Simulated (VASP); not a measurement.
# Cr (Im-3m) in VASP: notebook

Runs on Cr. Level: PBEsol. Tasks: relaxation of cell and atoms.

All numbers are computed with VASP 6.6.1; they aren't measurements. Logs are shortened: lines on timing, memory, paths and dates and some standing lists are left out, and cuts for length are marked.

## (1) The cell of the first run

Symmetry: Im-3m, No. 229, cubic system. Conventional cell: a = 2.801 Å, b = 2.801 Å, c = 2.801 Å, α = 90.00°, β = 90.00°, γ = 90.00°. Cr (site symmetry m-3m) has 14 Cr at 2.43 to 2.80 Å within 3.2 Å.

## (2) Relaxation of cell and atoms, PBEsol, target pressure 4 GPa, at which the enthalpy is minimised

Input file INCAR:

```
SYSTEM = Cr
PREC = Accurate
ENCUT = 600
EDIFF = 1E-7
ISMEAR = 0
SIGMA = 0.1
LREAL = .False.
LASPH = .True.
NELM = 60
ALGO = Fast
ISIF = 3
LWAVE = .False.
LCHARG = .False.
GGA = PS
IBRION = 2
NSW = 70
EDIFFG = -0.008
PSTRESS = 40.0
```

Input file KPOINTS:

```
regular mesh
0
Gamma
  20 20 20
  0 0 0
```

Input file POSCAR:

```
Cr
1.0
   -1.4006023770      1.4006023770      1.4006023770
    1.4006023770     -1.4006023770      1.4006023770
    1.4006023770      1.4006023770     -1.4006023770
Cr
1
Direct
    0.0000000000      0.0000000000      0.0000000000
```

Potentials or basis: VASP PAW PBE potentials, release 64 (Cr_pv).

Launch:

```sh
> cat potpaw_PBE.64/Cr_pv/POTCAR > POTCAR
> mpirun -np 1 vasp_std > vasp.out
```

OUTCAR:

```text
SYSTEM = Cr
   PREC = Accurate
   ENCUT = 600
   EDIFF = 1E-7
   ISMEAR = 0
   LREAL = .False.
   LASPH = .True.
   NELM = 60
   ISIF = 3
   GGA = PS
   IBRION = 2
   NSW = 70
   EDIFFG = -0.008
   PSTRESS = 40.0

 ion  position               nearest neighbor table
   1  0.000  0.000  0.000-

  LATTYP: Found a body centered cubic cell.
 ALAT       =     2.8012047540

  Lattice vectors:

 A1 = (  -1.4006023770,   1.4006023770,   1.4006023770)
 A2 = (   1.4006023770,  -1.4006023770,   1.4006023770)
 A3 = (   1.4006023770,   1.4006023770,  -1.4006023770)

Analysis of symmetry for initial positions (statically):
=====================================================================
 Subroutine PRICEL returns:
 Original cell was already a primitive cell.

 Routine SETGRP: Setting up the symmetry group for a
 body centered cubic supercell.

 Subroutine GETGRP returns: Found 48 space group operations
 (whereof 48 operations were pure point group operations)
 out of a pool of 48 trial point group operations.

The static configuration has the point symmetry O_h .

Analysis of symmetry for dynamics (positions and initial velocities):
=====================================================================
 Subroutine PRICEL returns:
 Original cell was already a primitive cell.

 Routine SETGRP: Setting up the symmetry group for a
 body centered cubic supercell.

 Subroutine GETGRP returns: Found 48 space group operations
 (whereof 48 operations were pure point group operations)
 out of a pool of 48 trial point group operations.

The dynamic configuration has the point symmetry O_h .

 Subroutine INISYM returns: Found 48 space group operations
 (whereof 48 operations are pure point group operations),
 and found     1 'primitive' translations

----------------------------------------------------------------------------------------

                                     Primitive cell

  volume of cell :      10.9902

  direct lattice vectors                    reciprocal lattice vectors
    -1.400602377  1.400602377  1.400602377     0.000000000  0.356989256  0.356989256
     1.400602377 -1.400602377  1.400602377     0.356989256  0.000000000  0.356989256
     1.400602377  1.400602377 -1.400602377     0.356989256  0.356989256  0.000000000

  length of vectors
     2.425914478  2.425914478  2.425914478     0.504859047  0.504859047  0.504859047

  position of ions in fractional coordinates (direct lattice)
     0.000000000  0.000000000  0.000000000

  ion indices of the primitive-cell ions
   primitive index   ion index
                 1           1

----------------------------------------------------------------------------------------

 KPOINTS: regular mesh

Automatic generation of k-mesh.
 Grid dimensions read from file:
 generate k-points for:   20   20   20

 Generating k-lattice:

  Cartesian coordinates                     Fractional coordinates (reciprocal lattice)
     0.000000000  0.017849463  0.017849463     0.050000000  0.000000000  0.000000000
     0.017849463  0.000000000  0.017849463     0.000000000  0.050000000  0.000000000
     0.017849463  0.017849463  0.000000000     0.000000000  0.000000000  0.050000000

  Length of vectors
     0.025242952  0.025242952  0.025242952

  Shift w.r.t. Gamma in fractional coordinates (k-lattice)
     0.000000000  0.000000000  0.000000000

 Subroutine IBZKPT returns following result:
 ===========================================

 Found    256 irreducible k-points:

 Following reciprocal coordinates:
            Coordinates               Weight
  0.000000  0.000000  0.000000      1.000000
  0.050000  0.000000  0.000000     12.000000
  0.100000  0.000000  0.000000     12.000000
  0.150000  0.000000  0.000000     12.000000
  0.200000  0.000000  0.000000     12.000000
  0.250000  0.000000  0.000000     12.000000
[... 16 lines left out ...]
  0.200000  0.100000  0.000000     48.000000
  0.250000  0.100000  0.000000     48.000000
 [... further k-points ...]
   k-points           NKPTS =    256   k-points in BZ     NKDIM =    256   number of bands    NBANDS=     10
   number of dos      NEDOS =    301   number of ions     NIONS =      1
   total plane-waves  NPLWV =   8000
   dimension x,y,z NGX =    20 NGY =   20 NGZ =   20
   dimension x,y,z NGXF=    40 NGYF=   40 NGZF=   40
   ions per type =               1
   NGX,Y,Z   is equivalent  to a cutoff of  13.71, 13.71, 13.71 a.u.
   NGXF,Y,Z  is equivalent  to a cutoff of  27.41, 27.41, 27.41 a.u.
 SYSTEM =  Cr
   PREC   = accura    normal or accurate (medium, high low for compatibility)
   ISTART =      0    job   : 0-new  1-cont  2-samecut
   ICHARG =      2    charge: 1-file 2-atom 10-const
   ISPIN  =      1    spin polarized calculation?
   LNONCOLLINEAR =      F non collinear calculations
   LSORBIT =      F    spin-orbit coupling
   LASPH  =      T    aspherical Exc in radial PAW
   ENCUT  =  600.0 eV  44.10 Ry    6.64 a.u.   4.85  4.85  4.85*2*pi/ulx,y,z
   NELM   =     60;   NELMIN=  2; NELMDL= -5     # of ELM steps
   EDIFF  = 0.1E-06   stopping-criterion for ELM
   LREAL  =      F    real-space projection
   EDIFFG = -.8E-02   stopping-criterion for IOM
   NSW    =     70    number of steps for IOM
   IBRION =      2    ionic relax: 0-MD 1-quasi-New 2-CG
   NFREE  =      1    steps in history (QN), initial steepest desc. (CG)
   ISIF   =      3    stress and relaxation
   ISYM   =      2    0-nonsym 1-usesym 2-fastsym
   POTIM  = 0.5000    time-step for ionic-motion
   TEBEG  =    0.0;   TEEND  =   0.0 temperature during run
   PSTRESS=   40.0 pullay stress
   NELECT =      12.0000    total number of electrons
   NUPDOWN=      -1.0000    fix difference up-down
   EMIN   =  10.00;   EMAX   =-10.00  energy-range for DOS
   EFERMI =   0.00;   METHOD = LEGACY
   ISMEAR =     0;   SIGMA  =   0.10  broadening in eV -4-tet -1-fermi 0-gaus
   EFERMI_NEDOS =   21; number of points for ismear=-14 and -15
   IALGO  =     68    algorithm
   IMIX   =      4    mixing-type and parameters
     AMIX     =   0.40;   BMIX     =  1.00
     AMIX_MAG =   1.60;   BMIX_MAG =  1.00
  volume/ion in A,a.u.               =      10.99        74.17
  Fermi-wavevector in a.u.,A,eV,Ry     =   1.685778  3.185659 38.665684  2.841848
  Thomas-Fermi vector in A             =   2.768561
   LORBIT       =      0    0 simple, 1 ext, 2 COOP (PROOUT), +10 PAW based schemes
   GGA     = PS    functional components
   LHFCALC =     F    Hartree Fock is set to
   AEXX    =    0.0000 exact exchange contribution
   IVDW    =     0    specifies the selected vdW correction
   LEPSILON=     F    determine dielectric tensor
   LRPA    =     F    only Hartree local field effects (RPA)
 conjugate gradient relaxation of ions
 non-spin polarized calculation
 RMM-DIIS sequential band-by-band and
 Gauss-broadening in eV      SIGMA  =   0.10
  energy-cutoff  :      600.00
  volume of cell :       10.99
 maximum number of plane-waves:       378
   NGX =  9   NGY =  9   NGZ =  9

--------------------------------------- Ionic step        1  -------------------------------------------

 number of electron      12.0000009 magnetization

 Free energy of the ion-electron system (eV)
  ---------------------------------------------------
  ext. energy  EPLUGINS =         0.00000000
  ---------------------------------------------------
  free energy    TOTEN  =       -10.24402392 eV

  energy without entropy =      -10.24082382  energy(sigma->0) =      -10.24242387

------------------------ aborting loop because EDIFF is reached ----------------------------------------

  FORCE on cell =-STRESS in cart. coord.  units (eV):
  Direction    XX          YY          ZZ          XY          YZ          ZX
  --------------------------------------------------------------------------------------
  -------------------------------------------------------------------------------------
  Total        0.2342060      0.2342060      0.2342060      0.0000000     -0.0000000      0.0000000
  in kB       34.1431879     34.1431879     34.1431879      0.0000000     -0.0000000      0.0000000
  external PRESSURE =      -5.8568121 kB  Pullay stress =      40.0000000 kB
[... 59 lines left out ...]
  enthalpy is  TOTEN    =        -9.9695338644 eV   P V=        0.2727886829

--------------------------------------- Ionic step        3  -------------------------------------------

 number of electron      12.0000009 magnetization

 Free energy of the ion-electron system (eV)
  ---------------------------------------------------
  ext. energy  EPLUGINS =         0.00000000
  ---------------------------------------------------
  free energy    TOTEN  =       -10.24351797 eV

  energy without entropy =      -10.24032432  energy(sigma->0) =      -10.24192114

 E-fermi :  11.5962     XC(G=0): -14.1407

 val. band max:       11.5917590028   @ k =   0.1000   0.0500   0.0500
 cond. band min:      11.6219753318   @ k =   0.1500   0.0500  -0.0000
 fundamental gap:      0.0302163290
 Fermi energy:        11.5961688626

 k-point     1 :       0.0000    0.0000    0.0000
  band No.  band energies     occupation
      1     -30.9287      2.00000
      2     -30.9287      2.00000
      3     -30.9287      2.00000
      4       3.5120      2.00000
      5      10.5992      2.00000
      6      10.5992      2.00000
      7      10.5992      2.00000
      8      12.7678      0.00000
      9      12.7678      0.00000
     10      18.6971      0.00000
[... 287 lines left out ...]
 k-point    24 :       0.2500    0.1000    0.0000
  band No.  band energies     occupation
      1     -31.6663      2.00000
      2     -31.1645      2.00000
      3     -30.9708      2.00000
      4       6.7663      2.00000
      5       9.4641      2.00000
      6      10.0542      2.00000
      7      12.3763      0.00000
      8      13.0828      0.00000
      9      13.4824      0.00000
     10      18.6968      0.00000

 [... further k-points ...]

------------------------ aborting loop because EDIFF is reached ----------------------------------------

  FORCE on cell =-STRESS in cart. coord.  units (eV):
  Direction    XX          YY          ZZ          XY          YZ          ZX
  --------------------------------------------------------------------------------------
  -------------------------------------------------------------------------------------
  Total        0.2783204      0.2783204      0.2783204      0.0000000      0.0000000      0.0000000
  in kB       40.6554049     40.6554049     40.6554049      0.0000000      0.0000000      0.0000000
  external PRESSURE =       0.6554049 kB  Pullay stress =      40.0000000 kB
[... 16 lines left out ...]
  FREE ENERGIE OF THE ION-ELECTRON SYSTEM (eV)
  ---------------------------------------------------
  free  energy   TOTEN  =       -10.2435179667 eV

  energy  without entropy=      -10.2403243166  energy(sigma->0) =      -10.24192114

  enthalpy is  TOTEN    =        -9.9696843338 eV   P V=        0.2738336328

 reached required accuracy - stopping structural energy minimisation
```

It took 1.9 min on 1 thread of Intel Xeon 8259CL, shared host; peak memory 0.16 GiB.

Results:

```
Free energy                                                : -10.2435 eV
Relaxed volume                                             : 10.97 Å³/atom
Relaxed cell                                               : a = 2.424 Å, b = 2.424 Å, c = 2.424 Å, α = 109.47°, β = 109.47°, γ = 109.47°
Space group after relaxing (to 0.1 Å)                      : Im-3m (No. 229)
Energy change on relaxing (the run minimises the enthalpy) : +0.5 meV/atom
Ionic steps                                                : 3
Pressure after relaxing                                    : 4.1 GPa
Band gap on the k mesh                                     : zero (bands 6 and 7 overlap by 3.63 eV)
```

The path:
```tsv
step	energy change (eV)	largest force (eV/Å)	pressure (GPa)	volume (Å³)
1	0.0000	0.0000	3.41	10.99
2	0.0017	0.0000	5.15	10.93
3	0.0005	0.0000	4.07	10.97
```

Final structure:
```
CELL_PARAMETERS angstrom
-1.39967 1.39967 1.39967
1.39967 -1.39967 1.39967
1.39967 1.39967 -1.39967
ATOMIC_POSITIONS crystal
Cr 0.00000 0.00000 0.00000
```

Caveat: the cell is relaxed towards a set pressure, so the run minimises the enthalpy, not the energy; the PAW data sets were made with another functional, which shifts forces and pressure a little; the run has no spin polarisation.

(Part 1 of 2 ends here.)
